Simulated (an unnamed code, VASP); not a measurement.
Sn in VASP and in the unnamed code

INCAR

```
PREC     = Accurate       # precision mode
ENCUT    = 520            # plane-wave cutoff, eV
EDIFF    = 1E-7           # SCF threshold, eV
ISMEAR   = -1             # smearing method
SIGMA    = 0.05           # smearing width, eV
LREAL    = False          # projectors in reciprocal space
LASPH    = True           # aspherical terms in the spheres
NELM     = 80             # most SCF steps
ALGO     = Normal         # electronic algorithm
ISIF     = 2              # what is computed and relaxed
LWAVE    = False          # write WAVECAR
LCHARG   = False          # write CHGCAR
NBANDS   = 21             # bands
```

KPOINTS

```
regular mesh
0
Gamma
  9 9 9
```

Contents of POSCAR:

```
Sn
1.0
   -2.9978049079      2.9978049079      1.6306688148
    2.9978049079     -2.9978049079      1.6306688148
    2.9978049079      2.9978049079     -1.6306688148
Sn
2
Direct
    0.0000000000      0.0000000000      0.0000000000
    0.7500000000      0.2500000000      0.5000000000
```

input.yaml

```yaml
crystal:
  lattice:
    - [-2.9978049079, 2.9978049079, 1.6306688148]
    - [2.9978049079, -2.9978049079, 1.6306688148]
    - [2.9978049079, 2.9978049079, -1.6306688148]
  atoms:
    - { symbol: Sn, position: [0.0, 0.0, 0.0] }
    - { symbol: Sn, position: [0.75, 0.25, 0.5] }
hamiltonian:
  xc: lda
  pseudopotentials: { kind: paw }
kpoints:
  mp_grid: { grid: [9, 9, 9] }
scf:
  occupations: { method: fermi_dirac, width: 0.05 }
output:
  forces: true
  stress: true
  eigenvalues: true
```

Alike in both runs: task single point; functional LDA; k mesh 9 × 9 × 9; occupations fermi-dirac, width 0.05 eV; no spin polarisation.

```csv
,VASP,unnamed code
version,VASP 6.6.1,unnamed code
potentials or method,"VASP PAW LDA potentials, release 64 (Sn_d)",unnamed-code PAW
plane-wave cutoff (eV),520,420
valence electrons in the cell,28,28
```

|  | VASP | unnamed code | unnamed code less VASP |
| --- | --- | --- | --- |
| gap on the k mesh at the Fermi level (eV) | none | none | - |
| pressure (GPa) | -5.2 | -5.2 | +0.03 |
| traceless stress, the component that is largest in VASP (GPa) | -0.10 | -0.10 | +0.001 |

LDA's correlation is that of Perdew and Zunger in VASP and of Perdew and Wang (1992) in the unnamed code. A gap of «none» marks a metal or a gap that the smearing closes.

Run times:

|  | VASP | unnamed code |
| --- | --- | --- |
| wall time | not given | 2.4 s |
| run on | 1 core | 2 threads |
| processor | AMD EPYC 7R13 (Zen 3) | Arm Neoverse V2 |
| launch command | `mpirun -np 1 vasp_std > vasp.out` | `dft run input.yaml --threads 2 --pin off --max-ram 5632MiB --backend cpu --events-out ev --progress --plain --runs-dir out` |

Each time is that of a single run on a host shared with other jobs, which can slow it. A time includes anything else that the run computed. The unnamed code was a development build.
